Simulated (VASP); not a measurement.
Input of a VASP 6.6.1 run:

File INCAR:

```
  ALGO = Normal
  EDIFF = 1E-6
  ENCUT = 520
  GGA = PE
  ISIF = 2
  ISMEAR = -1
  LASPH = True
  LCHARG = True
  LELF = True
  LREAL = False
  LVHAR = True
  LWAVE = False
  NBANDS = 16
  NELM = 60
  PREC = Accurate
  SIGMA = 0.02
```

KPOINTS

```
k-points
0
Gamma
  12 12 4
```

POSCAR

```
MgS
1.0
    4.0286648135      0.0000000000      0.0000000000
   -2.0143324067      3.3591380220      0.0000000000
    0.0000000000      0.0000000000      6.4542161908
Mg S
2 2
Direct
    0.6669799942      0.3339599883      0.4991469684
    0.3330200058      0.6660400117      0.9991469684
    0.3277938626      0.6555877251      0.3758520316
    0.6722061374      0.3444122749      0.8758520316
```

Potentials or basis: VASP PAW PBE potentials, release 64 (Mg, S).

Command:

```sh
$ cat potpaw_PBE.64/Mg/POTCAR potpaw_PBE.64/S/POTCAR > POTCAR
$ mpirun -np 1 vasp_std > vasp.out
```

**Question.** Estimate the band gap on the k mesh.

**Answer.** 3.64 eV.

**Question.** Predict the pressure.

**Answer.** 3.3 GPa.

**Question.** Predict the largest force.

**Answer.** 0.008 eV/Å.

Stress tensor (GPa, compression positive):
```
3.06 0.00 0.00
0.00 4.31 0.00
0.00 0.00 2.62
```

Caveat: the cell differs from its parent crystal (uniaxial y strain -3.7%); the cell stands under pressure. A k mesh can miss the band edges.

The PBE single point behind this (4 atoms in its input) took 1.8 min (wall time) on one MPI rank of Intel Xeon Platinum 8488C (Sapphire Rapids). The host was shared with other jobs.
